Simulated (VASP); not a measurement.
The system is Os.

```xyz
8
Lattice="4.8193 0.0000 0.0000 0.0000 4.8193 0.0000 0.0000 0.0000 4.8193" Properties=species:S:1:pos:R:3 pbc="T T T"
Os    0.0000    0.0000    0.0000
Os    2.4096    2.4096    2.4096
Os    1.2048    0.0000    2.4096
Os    3.6145    0.0000    2.4096
Os    2.4096    1.2048    0.0000
Os    2.4096    3.6145    0.0000
Os    0.0000    2.4096    1.2048
Os    0.0000    2.4096    3.6145
```

- Program: VASP 6.6.1
- Task: relaxation of cell and atoms
- Functional: r2SCAN
- Potentials or basis: VASP PAW PBE potentials, release 64 (Os)
- Cutoff: 600 eV
- k mesh: 5 × 5 × 5
- Occupations: fermi-dirac, width 0.1 eV
- Spin: no spin polarisation

At the start: pressure 17.1 GPa; volume 13.99 Å³/atom.

Problem. How do energy, volume and symmetry change on relaxing?

Solution. Over 4 steps the energy falls by 28.9 meV/atom and the volume is 14.56 Å³/atom (+4.1 %); space group Pm-3n (No. 223, to 0.1 Å) before and after.

Step by step:
| step | energy change (eV) | largest force (eV/Å) | pressure (GPa) | volume (Å³) |
| --- | --- | --- | --- | --- |
| 1 | 0.0000 | 0.0000 | 17.06 | 111.93 |
| 2 | 3.2156 | 0.0000 | -43.64 | 137.84 |
| 3 | -0.2295 | 0.0000 | -1.24 | 116.83 |
| 4 | -0.2310 | 0.0000 | -0.09 | 116.48 |

Final structure:
```yaml
crystal:
  lattice:
    - [4.88371, 0.00000, 0.00000]
    - [0.00000, 4.88371, 0.00000]
    - [0.00000, 0.00000, 4.88371]
  atoms:
    - { symbol: Os, position: [0.00000, 0.00000, 0.00000] }
    - { symbol: Os, position: [0.50000, 0.50000, 0.50000] }
    - { symbol: Os, position: [0.25000, 0.00000, 0.50000] }
    - { symbol: Os, position: [0.75000, 0.00000, 0.50000] }
    - { symbol: Os, position: [0.50000, 0.25000, 0.00000] }
    - { symbol: Os, position: [0.50000, 0.75000, 0.00000] }
    - { symbol: Os, position: [0.00000, 0.50000, 0.25000] }
    - { symbol: Os, position: [0.00000, 0.50000, 0.75000] }
```

Caveat: the PAW data sets were made with another functional, which shifts forces and pressure a little.

Time and hardware: the r2SCAN cell relaxation behind this (8 atoms in its input) took 7.7 min of wall time on one MPI rank of Intel Xeon 8481C. Launch command: `mpirun -np 1 vasp_std > vasp.out`. The host was shared, so the time is rough.
